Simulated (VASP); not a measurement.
# DyMgF (Pmmn) in VASP: relaxation of cell and atoms with PBE

Aim: the relaxation of cell and atoms of DyMgF with PBE.

Everything below comes from runs of VASP 6.6.1. Logs are shortened: lines on timing, memory, paths and dates and some standing lists are left out, and cuts for length are marked.

**1. The cell of the first run**

It takes space group Pmmn (No. 59, orthorhombic). Conventional cell: a = 3.401 Å, b = 3.788 Å, c = 8.334 Å, α = 90.00°, β = 90.00°, γ = 90.00°. Dy (site symmetry mm2) has 2 Mg at 2.54 Å and 5 F at 3.04 to 3.57 Å and 2 Dy at 3.40 Å within 3.6 Å. Mg (site symmetry mm2) has 4 F at 1.99 to 2.06 Å and 2 Dy at 2.54 Å within 2.6 Å. F (site symmetry mm2) has 4 Mg at 1.99 to 2.06 Å and 4 F at 2.60 Å within 2.7 Å.

The cell was generated, and may not be a known phase.

**2. Relaxation of cell and atoms, PBE**

File INCAR:

```
ALGO     = Normal         # electronic algorithm
EDIFF    = 1E-7           # SCF threshold, eV
EDIFFG   = -0.08          # ionic threshold
ENCUT    = 600            # plane-wave cutoff, eV
GGA      = PE             # functional
GGA_COMPAT= F            
IBRION   = 2              # ionic algorithm
ISIF     = 3              # what is computed and relaxed
ISMEAR   = 0              # smearing method
LASPH    = T              # aspherical terms in the spheres
LCHARG   = F              # write CHGCAR
LMAXMIX  = 6              # l up to which the mixer works
LREAL    = F              # projectors in reciprocal space
LWAVE    = F              # write WAVECAR
NELM     = 200            # most SCF steps
NELMIN   = 4            
NSW      = 36             # ionic steps
PREC     = Accurate       # precision mode
SIGMA    = 0.2            # smearing width, eV
```

File KPOINTS:

```
k-points
0
Gamma
  5 4 2
```

File POSCAR:

```
DyMgF
1.0
    3.4009783200      0.0000000000      0.0000000000
    0.0000000000      3.7877731700      0.0000000000
    0.0000000000      0.0000000000      8.3336182000
Dy Mg F
2 2 2
Direct
    0.0000000000      0.0000000000      0.6675800100
    0.5000000000      0.5000000000      0.3324199900
    0.5000000000      0.0000000000      0.8934100100
    0.0000000000      0.5000000000      0.1065899900
    0.5000000000      0.5000000000      0.9679000200
    0.0000000000      0.0000000000      0.0320999800
```

Potentials or basis: VASP PAW PBE potentials, release 64 (Dy_3, Mg, F), 4f in core.

Started as:

```console
$ cat potpaw_PBE.64/Dy_3/POTCAR potpaw_PBE.64/Mg/POTCAR potpaw_PBE.64/F/POTCAR > POTCAR
$ mpirun -np 1 vasp_std > vasp.out
```

OUTCAR:

```text
EDIFF = 1E-7
   EDIFFG = -0.08
   ENCUT = 600
   GGA = PE
   IBRION = 2
   ISIF = 3
   ISMEAR = 0
   LASPH = T
   LREAL = F
   NELM = 200
   NELMIN = 4
   NSW = 36
   PREC = Accurate

 ion  position               nearest neighbor table
   1  0.000  0.000  0.668-   3 2.54   3 2.54   2 3.78   2 3.78   2 3.78   2 3.78
   2  0.500  0.500  0.332-   4 2.54   4 2.54   1 3.78   1 3.78   1 3.78   1 3.78
   3  0.500  0.000  0.893-   5 1.99   5 1.99   6 2.06   6 2.06   1 2.54   1 2.54   4 3.10   4 3.10
                             4 3.10   4 3.10
   4  0.000  0.500  0.107-   6 1.99   6 1.99   5 2.06   5 2.06   2 2.54   2 2.54   3 3.10   3 3.10
                             3 3.10   3 3.10
   5  0.500  0.500  0.968-   3 1.99   3 1.99   4 2.06   4 2.06
   6  0.000  0.000  0.032-   4 1.99   4 1.99   3 2.06   3 2.06

  LATTYP: Found a simple orthorhombic cell.
 ALAT       =     3.4009783200
 B/A-ratio  =     1.1137304662
 C/A-ratio  =     2.4503591073

  Lattice vectors:

 A1 = (   3.4009783200,   0.0000000000,   0.0000000000)
 A2 = (   0.0000000000,   3.7877731700,   0.0000000000)
 A3 = (   0.0000000000,   0.0000000000,   8.3336182000)

Analysis of symmetry for initial positions (statically):
=====================================================================
 Subroutine PRICEL returns:
 Original cell was already a primitive cell.

 Routine SETGRP: Setting up the symmetry group for a
 simple orthorhombic supercell.

 Subroutine GETGRP returns: Found  8 space group operations
 (whereof  4 operations were pure point group operations)
 out of a pool of  8 trial point group operations.

The static configuration has the point symmetry C_2v.
 The point group associated with its full space group is D_2h.

Analysis of symmetry for dynamics (positions and initial velocities):
=====================================================================
 Subroutine PRICEL returns:
 Original cell was already a primitive cell.

 Routine SETGRP: Setting up the symmetry group for a
 simple orthorhombic supercell.

 Subroutine GETGRP returns: Found  8 space group operations
 (whereof  4 operations were pure point group operations)
 out of a pool of  8 trial point group operations.

The dynamic configuration has the point symmetry C_2v.
 The point group associated with its full space group is D_2h.

 Subroutine INISYM returns: Found  8 space group operations
 (whereof  4 operations are pure point group operations),
 and found     1 'primitive' translations

----------------------------------------------------------------------------------------

                                     Primitive cell

  volume of cell :     107.3548

  direct lattice vectors                    reciprocal lattice vectors
     3.400978320  0.000000000  0.000000000     0.294033042  0.000000000  0.000000000
     0.000000000  3.787773170  0.000000000     0.000000000  0.264007361  0.000000000
     0.000000000  0.000000000  8.333618200     0.000000000  0.000000000  0.119995898

  length of vectors
     3.400978320  3.787773170  8.333618200     0.294033042  0.264007361  0.119995898

  position of ions in fractional coordinates (direct lattice)
     0.000000000  0.000000000  0.667580010
     0.500000000  0.500000000  0.332419990
     0.500000000  0.000000000  0.893410010
     0.000000000  0.500000000  0.106589990
     0.500000000  0.500000000  0.967900020
     0.000000000  0.000000000  0.032099980

  ion indices of the primitive-cell ions
   primitive index   ion index
                 1           1
                 2           2
                 3           3
                 4           4
                 5           5
                 6           6

----------------------------------------------------------------------------------------

 KPOINTS: k-points

Automatic generation of k-mesh.
 Grid dimensions read from file:
 generate k-points for:    5    4    2

 Generating k-lattice:

  Cartesian coordinates                     Fractional coordinates (reciprocal lattice)
     0.058806608  0.000000000  0.000000000     0.200000000  0.000000000  0.000000000
     0.000000000  0.066001840  0.000000000     0.000000000  0.250000000  0.000000000
     0.000000000  0.000000000  0.059997949     0.000000000  0.000000000  0.500000000

  Length of vectors
     0.058806608  0.066001840  0.059997949

  Shift w.r.t. Gamma in fractional coordinates (k-lattice)
     0.000000000  0.000000000  0.000000000

 Subroutine IBZKPT returns following result:
 ===========================================

 Found     18 irreducible k-points:

 Following reciprocal coordinates:
            Coordinates               Weight
  0.000000  0.000000  0.000000      1.000000
  0.200000  0.000000  0.000000      2.000000
  0.400000  0.000000  0.000000      2.000000
  0.000000  0.250000  0.000000      2.000000
  0.200000  0.250000  0.000000      4.000000
  0.400000  0.250000  0.000000      4.000000
[... 10 lines left out ...]
  0.200000  0.500000  0.500000      2.000000
  0.400000  0.500000  0.500000      2.000000
   k-points           NKPTS =     18   k-points in BZ     NKDIM =     18   number of bands    NBANDS=     22
   number of dos      NEDOS =    301   number of ions     NIONS =      6
   total plane-waves  NPLWV =  58800
   dimension x,y,z NGX =    28 NGY =   30 NGZ =   70
   dimension x,y,z NGXF=    56 NGYF=   60 NGZF=  140
   ions per type =               2   2   2
   NGX,Y,Z   is equivalent  to a cutoff of  13.69, 13.17, 13.96 a.u.
   NGXF,Y,Z  is equivalent  to a cutoff of  27.37, 26.33, 27.93 a.u.
 SYSTEM =  unknown system
   PREC   = accura    normal or accurate (medium, high low for compatibility)
   ISTART =      0    job   : 0-new  1-cont  2-samecut
   ICHARG =      2    charge: 1-file 2-atom 10-const
   ISPIN  =      1    spin polarized calculation?
   LNONCOLLINEAR =      F non collinear calculations
   LSORBIT =      F    spin-orbit coupling
   LASPH  =      T    aspherical Exc in radial PAW
   ENCUT  =  600.0 eV  44.10 Ry    6.64 a.u.   6.79  7.57 16.64*2*pi/ulx,y,z
   NELM   =    200;   NELMIN=  4; NELMDL= -5     # of ELM steps
   EDIFF  = 0.1E-06   stopping-criterion for ELM
   LREAL  =      F    real-space projection
   EDIFFG = -.8E-01   stopping-criterion for IOM
   NSW    =     36    number of steps for IOM
   IBRION =      2    ionic relax: 0-MD 1-quasi-New 2-CG
   NFREE  =      1    steps in history (QN), initial steepest desc. (CG)
   ISIF   =      3    stress and relaxation
   ISYM   =      2    0-nonsym 1-usesym 2-fastsym
   POTIM  = 0.5000    time-step for ionic-motion
   TEBEG  =    0.0;   TEEND  =   0.0 temperature during run
   PSTRESS=    0.0 pullay stress
   NELECT =      36.0000    total number of electrons
   NUPDOWN=      -1.0000    fix difference up-down
   EMIN   =  10.00;   EMAX   =-10.00  energy-range for DOS
   EFERMI =   0.00;   METHOD = LEGACY
   ISMEAR =     0;   SIGMA  =   0.20  broadening in eV -4-tet -1-fermi 0-gaus
   EFERMI_NEDOS =   21; number of points for ismear=-14 and -15
   IALGO  =     38    algorithm
   IMIX   =      4    mixing-type and parameters
     AMIX     =   0.40;   BMIX     =  1.00
     AMIX_MAG =   1.60;   BMIX_MAG =  1.00
  volume/ion in A,a.u.               =      17.89       120.74
  Fermi-wavevector in a.u.,A,eV,Ry     =   1.137370  2.149318 17.600647  1.293611
  Thomas-Fermi vector in A             =   2.274075
   LORBIT       =      0    0 simple, 1 ext, 2 COOP (PROOUT), +10 PAW based schemes
   GGA     = PE    functional components
   LHFCALC =     F    Hartree Fock is set to
   AEXX    =    0.0000 exact exchange contribution
   IVDW    =     0    specifies the selected vdW correction
   LEPSILON=     F    determine dielectric tensor
   LRPA    =     F    only Hartree local field effects (RPA)
 conjugate gradient relaxation of ions
 non-spin polarized calculation
 Gauss-broadening in eV      SIGMA  =   0.20
  energy-cutoff  :      600.00
  volume of cell :      107.35
 maximum number of plane-waves:      3608
 NGX is ok and might be reduce to    28
   NGX = 13   NGY = 15   NGZ = 33

--------------------------------------- Ionic step        1  -------------------------------------------

 number of electron      36.0000000 magnetization

 Free energy of the ion-electron system (eV)
  ---------------------------------------------------
  ext. energy  EPLUGINS =         0.00000000
  ---------------------------------------------------
  free energy    TOTEN  =       -18.51073821 eV

  energy without entropy =      -18.40495057  energy(sigma->0) =      -18.45784439

 E-fermi :   4.5055     XC(G=0):  -9.9543

 val. band max:        4.5052292593   @ k =   0.2000   0.2500   0.5000
 cond. band min:       4.5407193321   @ k =   0.0000   0.0000   0.0000
 fundamental gap:      0.0354900728
 Fermi energy:         4.5054679907

 k-point     1 :       0.0000    0.0000    0.0000
  band No.  band energies     occupation
      1     -23.6526      2.00000
      2     -22.7422      2.00000
      3     -19.2496      2.00000
      4     -19.0916      2.00000
      5     -18.8208      2.00000
      6     -18.7576      2.00000
[... 552 lines left out ...]
  FREE ENERGIE OF THE ION-ELECTRON SYSTEM (eV)
  ---------------------------------------------------
  free  energy   TOTEN  =       -23.6057360146 eV

  energy  without entropy=      -23.4892337061  energy(sigma->0) =      -23.54748486

[... ionic steps 4 to 20 ...]

--------------------------------------- Ionic step       21  -------------------------------------------

 number of electron      35.9999993 magnetization

------------------------ aborting loop because EDIFF is reached ----------------------------------------

  FORCE on cell =-STRESS in cart. coord.  units (eV):
  Direction    XX          YY          ZZ          XY          YZ          ZX
  --------------------------------------------------------------------------------------
  -------------------------------------------------------------------------------------
  Total       -0.5013313     -0.0748425      0.4797617      0.0000000      0.0000000      0.0000000
  in kB       -6.2765087     -0.9370041      6.0064645      0.0000000      0.0000000      0.0000000
  external PRESSURE =      -0.4023494 kB  Pullay stress =       0.0000000 kB
[... 65 lines left out ...]
  energy  without entropy=      -24.7647353514  energy(sigma->0) =      -24.78372019

--------------------------------------- Ionic step       23  -------------------------------------------

 number of electron      36.0000003 magnetization

 Free energy of the ion-electron system (eV)
  ---------------------------------------------------
  ext. energy  EPLUGINS =         0.00000000
  ---------------------------------------------------
  free energy    TOTEN  =       -24.80586994 eV

  energy without entropy =      -24.76843513  energy(sigma->0) =      -24.78715254

 E-fermi :   3.0294     XC(G=0):  -9.2690

 val. band max:        3.0104919951   @ k =   0.2000   0.2500   0.5000
 cond. band min:       3.1204402133   @ k =   0.2000   0.2500   0.0000
 fundamental gap:      0.1099482183
 Fermi energy:         3.0293648927

 k-point     1 :       0.0000    0.0000    0.0000
  band No.  band energies     occupation
      1     -23.6493      2.00000
      2     -22.4438      2.00000
      3     -20.4282      2.00000
      4     -20.1353      2.00000
      5     -20.0686      2.00000
      6     -20.0682      2.00000
[... 472 lines left out ...]
  FREE ENERGIE OF THE ION-ELECTRON SYSTEM (eV)
  ---------------------------------------------------
  free  energy   TOTEN  =       -24.8058699408 eV

  energy  without entropy=      -24.7684351319  energy(sigma->0) =      -24.78715254

 reached required accuracy - stopping structural energy minimisation
```

Run time: 7.4 min. Hardware: 1 thread of Intel Xeon 6975P-C (Granite Rapids), shared host; peak memory 0.28 GiB.

Results:

- Free energy: -24.8059 eV
- Relaxed volume: 21.24 Å³/atom
- Relaxed cell: a = 3.603 Å, b = 3.339 Å, c = 10.591 Å, α = 90.00°, β = 90.00°, γ = 90.00°
- Space group after relaxing (to 0.1 Å): Pmmn (No. 59)
- Energy gained by relaxing: 1049.2 meV/atom
- Ionic steps: 23
- Pressure after relaxing: 0.0 GPa
- Largest force after relaxing: 0.041 eV/Å
- Band gap on the k mesh: zero (bands 18 and 19 overlap by 0.60 eV)

Forces on the atoms (eV/Å):
```
Dy   0.000  0.000  0.015
Dy   0.000  0.000 -0.015
Mg   0.000  0.000 -0.041
Mg   0.000  0.000  0.041
F    0.000  0.000 -0.013
F    0.000  0.000  0.013
```

Step by step:
| step | energy change (eV) | largest force (eV/Å) | pressure (GPa) | volume (Å³) |
| --- | --- | --- | --- | --- |
| 1 | 0.0000 | 6.7373 | 22.41 | 107.35 |
| 2 | -5.0875 | 0.7972 | -2.86 | 150.19 |
| 3 | -5.0950 | 0.9166 | -2.26 | 147.59 |
| 4 | -5.4850 | 0.9092 | -1.20 | 142.01 |
| 5 | -5.8672 | 1.3686 | 1.21 | 132.73 |
| 6 | -5.8895 | 1.5967 | 2.95 | 128.08 |
| 7 | -6.0536 | 0.6553 | 0.71 | 129.76 |
| 8 | -6.0542 | 0.6090 | 0.60 | 129.85 |
| 9 | -6.1252 | 0.3435 | -0.14 | 130.94 |
| 10 | -6.1502 | 0.1492 | -0.80 | 132.16 |
| 11 | -6.1503 | 0.1462 | -0.76 | 132.07 |
| 12 | -6.1664 | 0.1697 | -0.17 | 130.30 |
| 13 | -6.1761 | 0.2109 | 0.76 | 127.76 |
| 14 | -6.1887 | 0.2197 | 0.61 | 127.82 |
| 15 | -6.2084 | 0.2344 | 0.10 | 127.95 |
| 16 | -6.2211 | 0.2401 | -0.01 | 128.24 |
| 17 | -6.2439 | 0.2483 | -0.34 | 129.06 |
| 18 | -6.2456 | 0.2451 | -0.46 | 129.36 |
| 19 | -6.2589 | 0.2223 | -0.26 | 128.84 |
| 20 | -6.2747 | 0.1719 | 0.37 | 127.46 |
| 21 | -6.2883 | 0.0889 | -0.04 | 127.97 |
| 22 | -6.2920 | 0.0262 | -0.35 | 128.43 |
| 23 | -6.2951 | 0.0412 | -0.02 | 127.43 |

Final structure:
```
Dy Mg F
1.0
     3.60317    0.00000    0.00000
     0.00000    3.33912    0.00000
     0.00000    0.00000   10.59115
Dy Mg F
2 2 2
Direct
  0.00000 0.00000 0.61743
  0.50000 0.50000 0.38257
  0.50000 0.00000 0.88920
  0.00000 0.50000 0.11080
  0.50000 0.50000 0.01727
  0.00000 0.00000 0.98273
```

Levels at points of the mesh, in eV from the Fermi level:
```csv
k point,band 16,band 17,band 18,band 19,band 20,band 21
"(0.00, 0.00, 0.00)",-2.85,-1.79,-0.84,-0.47,0.88,2.28
"(0.00, 0.50, 0.00)",-1.59,-0.37,-0.37,1.10,1.10,1.41
"(0.00, 0.00, 0.50)",-3.44,-1.31,-0.80,-0.50,0.90,2.81
"(0.00, 0.50, 0.50)",-1.63,-0.21,-0.21,0.89,0.89,1.41
```

Caveat: the k points lie up to 0.47 Å⁻¹ apart in the final cell, too coarse for converged energies and pressures of a metal; the volume moved by over 15 % at a fixed basis, so the end points are rough; spin-orbit coupling is left out, which moves the levels of the heavy elements; the 4f electrons are frozen in the core, so they carry no moment and show no levels; the run has no spin polarisation; the relaxation stopped at a loose force limit of 0.08 eV/Å, so its end isn't a converged minimum.

The gap in the log of VASP goes by the Fermi energy; the results here count the filled bands.